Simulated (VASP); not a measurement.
# Te (Pm-3m) in VASP: a series of runs

Runs on Te. Level: r2SCAN. Tasks: single point.

All numbers are computed with VASP 6.6.1; they aren't measurements. Logs are shortened: lines on timing, memory, paths and dates and some standing lists are left out, and cuts for length are marked.

### Step 1. The cell of the first run

Symmetry: Pm-3m, No. 221, cubic system. The conventional cell has a = 3.189 Å, b = 3.189 Å, c = 3.189 Å, α = 90.00°, β = 90.00°, γ = 90.00°. Within 4.2 Å of Te (site symmetry m-3m) lie 6 Te at 3.19 Å.

This isn't the form of Te at room conditions, which is trigonal, of chains.

### Step 2. Single point, r2SCAN (32.43 Å³/atom)

POSCAR

```
Te
1.0
    3.1890901194      0.0000000000      0.0000000000
    0.0000000000      3.1890901194      0.0000000000
    0.0000000000      0.0000000000      3.1890901194
Te
1
Direct
    0.0000000000      0.0000000000      0.0000000000
```

INCAR.step1

```
SYSTEM = Te
  PREC = Accurate
  ENCUT = 520
  ISMEAR = -1
  SIGMA = 0.1
  LREAL = .False.
  LASPH = .True.
  NELM = 60
  NBANDS = 9
  GGA = PE
  ALGO = Normal
  EDIFF = 1E-4
  LWAVE = .True.
  LCHARG = .False.
```

INCAR.step2

```
SYSTEM = Te
  PREC = Accurate
  ENCUT = 520
  EDIFF = 1E-7
  ISMEAR = -1
  SIGMA = 0.1
  LREAL = .False.
  LASPH = .True.
  NELM = 60
  ALGO = Normal
  ISIF = 2
  LWAVE = .False.
  LCHARG = .True.
  METAGGA = R2SCAN
  LMIXTAU = .True.
  LELF = .True.
  LVHAR = .True.
  NBANDS = 9
  ISTART = 1
```

KPOINTS

```
regular mesh
0
Gamma
  11 11 11
  0 0 0
```

Potentials or basis: VASP PAW PBE potentials, release 64 (Te).

Started as:

```console
cat potpaw_PBE.64/Te/POTCAR > POTCAR
cp INCAR.step1 INCAR
mpirun -np 1 vasp_std > vasp.out
cp INCAR.step2 INCAR
mpirun -np 1 vasp_std > vasp.out
```

OUTCAR:

```text
SYSTEM = Te
   PREC = Accurate
   ENCUT = 520
   EDIFF = 1E-7
   ISMEAR = -1
   LREAL = .False.
   LASPH = .True.
   NELM = 60
   ISIF = 2
   METAGGA = R2SCAN
   ISTART = 1

 ion  position               nearest neighbor table
   1  0.000  0.000  0.000-

  LATTYP: Found a simple cubic cell.
 ALAT       =     3.1890901194

  Lattice vectors:

 A1 = (   3.1890901194,   0.0000000000,   0.0000000000)
 A2 = (   0.0000000000,   3.1890901194,   0.0000000000)
 A3 = (   0.0000000000,   0.0000000000,   3.1890901194)

Analysis of symmetry for initial positions (statically):
=====================================================================
 Subroutine PRICEL returns:
 Original cell was already a primitive cell.

 Routine SETGRP: Setting up the symmetry group for a
 simple cubic supercell.

 Subroutine GETGRP returns: Found 48 space group operations
 (whereof 48 operations were pure point group operations)
 out of a pool of 48 trial point group operations.

The static configuration has the point symmetry O_h .

Analysis of symmetry for dynamics (positions and initial velocities):
=====================================================================
 Subroutine PRICEL returns:
 Original cell was already a primitive cell.

 Routine SETGRP: Setting up the symmetry group for a
 simple cubic supercell.

 Subroutine GETGRP returns: Found 48 space group operations
 (whereof 48 operations were pure point group operations)
 out of a pool of 48 trial point group operations.

The dynamic configuration has the point symmetry O_h .

 Subroutine INISYM returns: Found 48 space group operations
 (whereof 48 operations are pure point group operations),
 and found     1 'primitive' translations

----------------------------------------------------------------------------------------

                                     Primitive cell

  volume of cell :      32.4340

  direct lattice vectors                    reciprocal lattice vectors
     3.189090119  0.000000000  0.000000000     0.313569063  0.000000000  0.000000000
     0.000000000  3.189090119  0.000000000     0.000000000  0.313569063  0.000000000
     0.000000000  0.000000000  3.189090119     0.000000000  0.000000000  0.313569063

  length of vectors
     3.189090119  3.189090119  3.189090119     0.313569063  0.313569063  0.313569063

  position of ions in fractional coordinates (direct lattice)
     0.000000000  0.000000000  0.000000000

  ion indices of the primitive-cell ions
   primitive index   ion index
                 1           1

----------------------------------------------------------------------------------------

 KPOINTS: regular mesh

Automatic generation of k-mesh.
 Grid dimensions read from file:
 generate k-points for:   11   11   11

 Generating k-lattice:

  Cartesian coordinates                     Fractional coordinates (reciprocal lattice)
     0.028506278  0.000000000  0.000000000     0.090909091  0.000000000  0.000000000
     0.000000000  0.028506278  0.000000000     0.000000000  0.090909091  0.000000000
     0.000000000  0.000000000  0.028506278     0.000000000  0.000000000  0.090909091

  Length of vectors
     0.028506278  0.028506278  0.028506278

  Shift w.r.t. Gamma in fractional coordinates (k-lattice)
     0.000000000  0.000000000  0.000000000

 Subroutine IBZKPT returns following result:
 ===========================================

 Found     56 irreducible k-points:

 Following reciprocal coordinates:
            Coordinates               Weight
  0.000000  0.000000  0.000000      1.000000
  0.090909  0.000000  0.000000      6.000000
  0.181818  0.000000  0.000000      6.000000
  0.272727  0.000000  0.000000      6.000000
  0.363636  0.000000  0.000000      6.000000
  0.454545  0.000000  0.000000      6.000000
[... 16 lines left out ...]
  0.181818  0.090909  0.090909     24.000000
  0.272727  0.090909  0.090909     24.000000
 [... further k-points ...]
   k-points           NKPTS =     56   k-points in BZ     NKDIM =     56   number of bands    NBANDS=      9
   number of dos      NEDOS =    301   number of ions     NIONS =      1
   total plane-waves  NPLWV =  13824
   dimension x,y,z NGX =    24 NGY =   24 NGZ =   24
   dimension x,y,z NGXF=    48 NGYF=   48 NGZF=   48
   ions per type =               1
   NGX,Y,Z   is equivalent  to a cutoff of  12.51, 12.51, 12.51 a.u.
   NGXF,Y,Z  is equivalent  to a cutoff of  25.02, 25.02, 25.02 a.u.
 SYSTEM =  Te
   PREC   = accura    normal or accurate (medium, high low for compatibility)
   ISTART =      1    job   : 0-new  1-cont  2-samecut
   ICHARG =      0    charge: 1-file 2-atom 10-const
   ISPIN  =      1    spin polarized calculation?
   LNONCOLLINEAR =      F non collinear calculations
   LSORBIT =      F    spin-orbit coupling
   LASPH  =      T    aspherical Exc in radial PAW
   ENCUT  =  520.0 eV  38.22 Ry    6.18 a.u.   5.93  5.93  5.93*2*pi/ulx,y,z
   NELM   =     60;   NELMIN=  2; NELMDL=  0     # of ELM steps
   EDIFF  = 0.1E-06   stopping-criterion for ELM
   LREAL  =      F    real-space projection
   EDIFFG = 0.1E-05   stopping-criterion for IOM
   NSW    =      0    number of steps for IOM
   IBRION =     -1    ionic relax: 0-MD 1-quasi-New 2-CG
   NFREE  =      0    steps in history (QN), initial steepest desc. (CG)
   ISIF   =      2    stress and relaxation
   ISYM   =      2    0-nonsym 1-usesym 2-fastsym
   POTIM  = 0.5000    time-step for ionic-motion
   TEBEG  =    0.0;   TEEND  =   0.0 temperature during run
   PSTRESS=    0.0 pullay stress
   NELECT =       6.0000    total number of electrons
   NUPDOWN=      -1.0000    fix difference up-down
   EMIN   =  10.00;   EMAX   =-10.00  energy-range for DOS
   EFERMI =   0.00;   METHOD = LEGACY
   ISMEAR =    -1;   SIGMA  =   0.10  broadening in eV -4-tet -1-fermi 0-gaus
   EFERMI_NEDOS =   21; number of points for ismear=-14 and -15
   IALGO  =     38    algorithm
   IMIX   =      4    mixing-type and parameters
     AMIX     =   0.40;   BMIX     =  1.00
     AMIX_MAG =   1.60;   BMIX_MAG =  1.00
  volume/ion in A,a.u.               =      32.43       218.88
  Fermi-wavevector in a.u.,A,eV,Ry     =   0.932807  1.762750 11.838822  0.870129
  Thomas-Fermi vector in A             =   2.059443
   LORBIT       =      0    0 simple, 1 ext, 2 COOP (PROOUT), +10 PAW based schemes
   METAGGA = R2SCAN    functional components
   LHFCALC =     F    Hartree Fock is set to
   AEXX    =    0.0000 exact exchange contribution
   IVDW    =     0    specifies the selected vdW correction
   LEPSILON=     F    determine dielectric tensor
   LRPA    =     F    only Hartree local field effects (RPA)
 non-spin polarized calculation
  energy-cutoff  :      520.00
  volume of cell :       32.43
 maximum number of plane-waves:       895
 NGX is ok and might be reduce to    24

 number of electron       6.0000000 magnetization

 Free energy of the ion-electron system (eV)
  ---------------------------------------------------
  ext. energy  EPLUGINS =         0.00000000
  ---------------------------------------------------
  free energy    TOTEN  =       -25.34541995 eV

  energy without entropy =      -25.32891796  energy(sigma->0) =      -25.33716895

 E-fermi :   6.4485     XC(G=0):  -9.7844

 val. band max:        6.3655873170   @ k =   0.4545   0.1818   0.1818
 cond. band min:       6.4587036856   @ k =   0.3636   0.1818   0.1818
 fundamental gap:      0.0931163686
 Fermi energy:         6.4485051122

 k-point     1 :       0.0000    0.0000    0.0000
  band No.  band energies     occupation
      1      -7.8407      2.00000
      2       7.6921      0.00001
      3       7.6921      0.00001
      4       7.6921      0.00001
      5      12.7944      0.00000
      6      12.7944      0.00000
      7      13.6917      0.00000
      8      24.7395      0.00000
      9      24.7395      0.00000

 k-point     2 :       0.0909    0.0000    0.0000
  band No.  band energies     occupation
      1      -7.7370      2.00000
      2       6.5936      0.37958
      3       7.7853      0.00000
      4       7.7853      0.00000
      5      12.8878      0.00000
      6      13.3638      0.00000
      7      14.5330      0.00000
      8      23.1527      0.00000
      9      23.1527      0.00000

 k-point     3 :       0.1818    0.0000    0.0000
  band No.  band energies     occupation
      1      -7.4354      2.00000
      2       4.6185      2.00000
      3       8.0498      0.00000
      4       8.0498      0.00000
      5      13.1619      0.00000
      6      13.8001      0.00000
      7      16.9666      0.00000
      8      21.2738      0.00000
      9      21.2738      0.00000

 k-point     4 :       0.2727    0.0000    0.0000
  band No.  band energies     occupation
      1      -6.9728      2.00000
      2       2.7060      2.00000
      3       8.4351      0.00000
      4       8.4351      0.00000
      5      13.5921      0.00000
      6      14.3701      0.00000
      7      19.2504      0.00000
      8      19.6399      0.00000
      9      19.6399      0.00000

 k-point     5 :       0.3636    0.0000    0.0000
  band No.  band energies     occupation
      1      -6.4417      2.00000
      2       1.1581      2.00000
      3       8.8417      0.00000
      4       8.8417      0.00000
      5      14.1093      0.00000
      6      15.1545      0.00000
      7      18.3887      0.00000
      8      18.3887      0.00000
      9      18.7477      0.00000

 k-point     6 :       0.4545    0.0000    0.0000
  band No.  band energies     occupation
      1      -6.0441      2.00000
      2       0.2409      2.00000
      3       9.1163      0.00000
      4       9.1163      0.00000
      5      14.5260      0.00000
      6      16.1639      0.00000
      7      17.3912      0.00000
      8      17.6885      0.00000
      9      17.6885      0.00000
[... 169 lines left out ...]
 k-point    21 :       0.4545    0.4545    0.0000
  band No.  band energies     occupation
      1      -4.1796      2.00000
      2       1.7888      2.00000
      3       1.8196      2.00000
      4       9.0601      0.00000
      5      10.5044      0.00000
      6      17.6500      0.00000
      7      19.4243      0.00000
      8      19.4894      0.00000
      9      19.8911      0.00000

 k-point    22 :       0.0909    0.0909    0.0909
  band No.  band energies     occupation
      1      -7.5293      2.00000
      2       6.7305      0.11247
      3       6.7305      0.11247
      4       6.8994      0.02179
      5      14.3406      0.00000
      6      14.3406      0.00000
      7      15.0349      0.00000
      8      21.6560      0.00000
      9      21.6560      0.00000

 k-point    23 :       0.1818    0.0909    0.0909
  band No.  band energies     occupation
      1      -7.2274      2.00000
      2       4.8106      2.00000
      3       6.9975      0.00822
      4       7.1311      0.00217
      5      14.6048      0.00000
      6      15.0229      0.00000
      7      16.9797      0.00000
      8      19.7011      0.00000
      9      20.1173      0.00000

 k-point    24 :       0.2727    0.0909    0.0909
  band No.  band energies     occupation
      1      -6.7639      2.00000
      2       2.9008      2.00000
      3       7.3898      0.00016
      4       7.5490      0.00003
      5      15.0101      0.00000
      6      15.3114      0.00000
      7      17.8330      0.00000
      8      18.0100      0.00000
      9      20.6096      0.00000

 [... further k-points ...]
[... 5 lines left out ...]
  --------------------------------------------------------------------------------------
  -------------------------------------------------------------------------------------
  Total       -0.0140856     -0.0140856     -0.0140856      0.0000000     -0.0000000      0.0000000
  in kB       -0.6958004     -0.6958004     -0.6958004      0.0000000     -0.0000000      0.0000000
  external PRESSURE =      -0.6958004 kB  Pullay stress =       0.0000000 kB

 VOLUME and BASIS-vectors are now :
 -----------------------------------------------------------------------------
  energy-cutoff  :      520.00
  volume of cell :       32.43
      direct lattice vectors                 reciprocal lattice vectors
     3.189090119  0.000000000  0.000000000     0.313569063  0.000000000  0.000000000
     0.000000000  3.189090119  0.000000000     0.000000000  0.313569063  0.000000000
     0.000000000  0.000000000  3.189090119     0.000000000  0.000000000  0.313569063

 POSITION                                       TOTAL-FORCE (eV/Angst)
 -----------------------------------------------------------------------------------
      0.00000      0.00000      0.00000         0.000000      0.000000      0.000000
 -----------------------------------------------------------------------------------
    total drift:                               -0.000000      0.000000     -0.000000

  FREE ENERGIE OF THE ION-ELECTRON SYSTEM (eV)
  ---------------------------------------------------
  free  energy   TOTEN  =       -25.3454199484 eV

  energy  without entropy=      -25.3289179570  energy(sigma->0) =      -25.33716895
```

It took 39 s on 1 thread of AMD EPYC 7R13 (Zen 3), shared host; peak memory 0.12 GiB.

Results:

```yaml
Free_energy: -25.3454 eV
Pressure: -0.1 GPa
Band_gap_on_the_k_mesh: zero (bands 3 and 4 overlap by 5.80 eV)
```

Caveat: the PAW data sets were made with another functional, which shifts forces and pressure a little; spin-orbit coupling is left out, which moves the levels of the heavy elements.

### Step 3. Single point, r2SCAN (33.73 Å³/atom)

This run uses another cell than the first one, of 33.73 Å³/atom.

POSCAR

```
Te
1.0
    3.2310566441      0.0000000000      0.0000000000
    0.0000000000      3.2310566441      0.0000000000
    0.0000000000      0.0000000000      3.2310566441
Te
1
Direct
    0.0000000000      0.0000000000      0.0000000000
```

INCAR.step1

```
  ALGO = Normal
  EDIFF = 1E-4
  ENCUT = 520
  GGA = PE
  ISMEAR = -1
  LASPH = T
  LCHARG = F
  LREAL = F
  LWAVE = T
  NBANDS = 9
  NELM = 80
  PREC = Accurate
  SIGMA = 0.1
```

INCAR.step2

```
  ALGO = Normal
  EDIFF = 1E-7
  ENCUT = 520
  ISIF = 2
  ISMEAR = -1
  ISTART = 1
  LASPH = T
  LCHARG = T
  LELF = T
  LMIXTAU = T
  LREAL = F
  LVHAR = T
  LWAVE = F
  METAGGA = R2SCAN
  NBANDS = 9
  NELM = 80
  PREC = Accurate
  SIGMA = 0.1
```

KPOINTS

```
k-points
0
Gamma
  11 11 11
```

Potentials or basis: VASP PAW PBE potentials, release 64 (Te).

Started as:

```console
cat potpaw_PBE.64/Te/POTCAR > POTCAR
cp INCAR.step1 INCAR
mpirun -np 1 vasp_std > vasp.out
cp INCAR.step2 INCAR
mpirun -np 1 vasp_std > vasp.out
```

It took 37 s on 1 thread of AMD EPYC 7R13 (Zen 3), shared host; peak memory 0.12 GiB.

It converged, with:

```
Free energy            : -25.3368 eV
Pressure               : -2.0 GPa
Band gap on the k mesh : zero (bands 3 and 4 overlap by 5.52 eV)
```

Levels at points of the mesh, in eV from the Fermi level:
| k point | band 1 | band 2 | band 3 | band 4 | band 5 | band 6 | band 7 | band 8 |
| --- | --- | --- | --- | --- | --- | --- | --- | --- |
| (0.00, 0.00, 0.00) | -13.97 | 1.20 | 1.20 | 1.20 | 6.41 | 6.41 | 7.07 | 18.01 |

Caveat: the PAW data sets were made with another functional, which shifts forces and pressure a little; spin-orbit coupling is left out, which moves the levels of the heavy elements.

### Step 4. Single point, r2SCAN (35.03 Å³/atom)

This run uses another cell than the first one, of 35.03 Å³/atom.

POSCAR

```
Te
1.0
    3.2719604376      0.0000000000      0.0000000000
    0.0000000000      3.2719604376      0.0000000000
    0.0000000000      0.0000000000      3.2719604376
Te
1
Direct
    0.0000000000      0.0000000000      0.0000000000
```

INCAR.step1

```
SYSTEM = Te
PREC = Accurate ; ENCUT = 520
ISMEAR = -1 ; SIGMA = 0.1
LREAL = .False. ; LASPH = .True.
NELM = 100 ; NBANDS = 9
GGA = PE ; ALGO = Normal
EDIFF = 1E-4 ; LWAVE = .True.
LCHARG = .False.
```

INCAR.step2

```
SYSTEM = Te
PREC = Accurate ; ENCUT = 520
EDIFF = 1E-6 ; ISMEAR = -1
SIGMA = 0.1 ; LREAL = .False.
LASPH = .True. ; NELM = 100
ALGO = Normal ; ISIF = 2
LWAVE = .False. ; LCHARG = .False.
METAGGA = R2SCAN ; LMIXTAU = .True.
NBANDS = 9 ; ISTART = 1
```

KPOINTS

```
regular mesh
0
Gamma
  11 11 11
  0 0 0
```

Started as:

```console
cat potpaw_PBE.64/Te/POTCAR > POTCAR
cp INCAR.step1 INCAR
mpirun -np 1 vasp_std > vasp.out
cp INCAR.step2 INCAR
mpirun -np 1 vasp_std > vasp.out
```

Wall time 31 s (1 thread of AMD EPYC 7R13 (Zen 3), shared host); peak memory 0.12 GiB.

It converged, with:

| Item | Value |
| --- | --- |
| Free energy | -25.3141 eV |
| Pressure | -3.5 GPa |
| Band gap on the k mesh | zero (bands 3 and 4 overlap by 5.26 eV) |

Levels at points of the mesh, in eV from the Fermi level:
```
           k point  band 1  band 2  band 3  band 4  band 5  band 6  band 7  band 8
(0.00, 0.00, 0.00)  -13.69    1.16    1.16    1.16    6.47    6.47    6.92   17.75
```

Caveat: the cell stands under tension; the PAW data sets were made with another functional, which shifts forces and pressure a little; spin-orbit coupling is left out, which moves the levels of the heavy elements.

### Step 5. Summary

| cell | gap on the mesh (eV) | pressure (GPa) |
| --- | --- | --- |
| a = 3.189 Å, 1 atom | none | -0.1 |
| a = 3.231 Å, 1 atom | none | -2.0 |
| a = 3.272 Å, 1 atom | none | -3.5 |

Alike in all rows: task single point; level r2SCAN; potentials or basis VASP PAW PBE potentials, release 64 (Te); no spin polarisation; k mesh 11 × 11 × 11; cutoff (eV) 520; smearing fermi-dirac 0.1 eV.

Caveats: the PAW data sets were made with another functional, which shifts forces and pressure a little; spin-orbit coupling is left out, which moves the levels of the heavy elements; the cell stands under tension (at least some runs).

Total energies depend on the potentials used, so only differences within one code and one set of settings carry meaning.

The gap in the log of VASP goes by the Fermi energy; the results here count the filled bands.